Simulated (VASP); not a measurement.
Set up this calculation in VASP 6.6.1, as the native input.

| Property | Result |
| --- | --- |
| Task | single point |
| Functional | PBE |
| Potentials or basis | VASP PAW PBE potentials, release 64 (Pt, Se) |
| Cutoff | 500 eV |
| k mesh | 6 × 6 × 4 |
| Occupations | fermi-dirac, width 0.02 eV |
| Spin | no spin polarisation |
| Dipole correction | no |
| Further INCAR settings | ALGO = Normal; EDIFF = 1e-06; NBANDS = 18 |

The structure of PtSe2 lies in POSCAR:

```
PtSe2
1.0
    3.7286599650      0.0000000000      0.0000000000
   -1.8643299825      3.2291142518      0.0000000000
    0.0000000000      0.0000000000      5.2770333951
Pt Se
1 2
Direct
    0.0000000000      0.0000000000      0.0000000000
    0.3333333333      0.6666666667      0.2462223074
    0.6666666667      0.3333333333      0.7537776926
```

These files were run (other wordings do the same):

INCAR

```
SYSTEM = PtSe2
PREC     = Accurate       ! precision mode
ENCUT    = 500            ! plane-wave cutoff, eV
EDIFF    = 1E-6           ! SCF threshold, eV
ISMEAR   = -1             ! smearing method
SIGMA    = 0.02           ! smearing width, eV
LREAL    = .False.        ! projectors in reciprocal space
LASPH    = .True.         ! aspherical terms in the spheres
NELM     = 120            ! most SCF steps
ALGO     = Normal         ! electronic algorithm
ISIF     = 2              ! what is computed and relaxed
LWAVE    = .False.        ! write WAVECAR
LCHARG   = .False.        ! write CHGCAR
GGA      = PE             ! functional
NBANDS   = 18             ! bands
GGA_COMPAT= .False.
```

KPOINTS

```
Automatic mesh
0
Gamma
  6 6 4
  0 0 0
```

Potentials or basis: VASP PAW PBE potentials, release 64 (Pt, Se).

Command:

```bash
$ cat potpaw_PBE.64/Pt/POTCAR potpaw_PBE.64/Se/POTCAR > POTCAR
$ mpirun -np 1 vasp_std > vasp.out
```

It gave:

| Item | Value |
| --- | --- |
| Pressure | 3.8 GPa |
| Largest force | 0.173 eV/Å |
| Band gap on the k mesh | zero (bands 11 and 12 overlap by 0.15 eV) |

Caveat: the cell stands under pressure; spin-orbit coupling is left out, which moves the levels of the heavy elements.

Run time: 31 s on 1 thread of AMD EPYC (Zen 4) (shared host), peak memory 0.16 GiB.
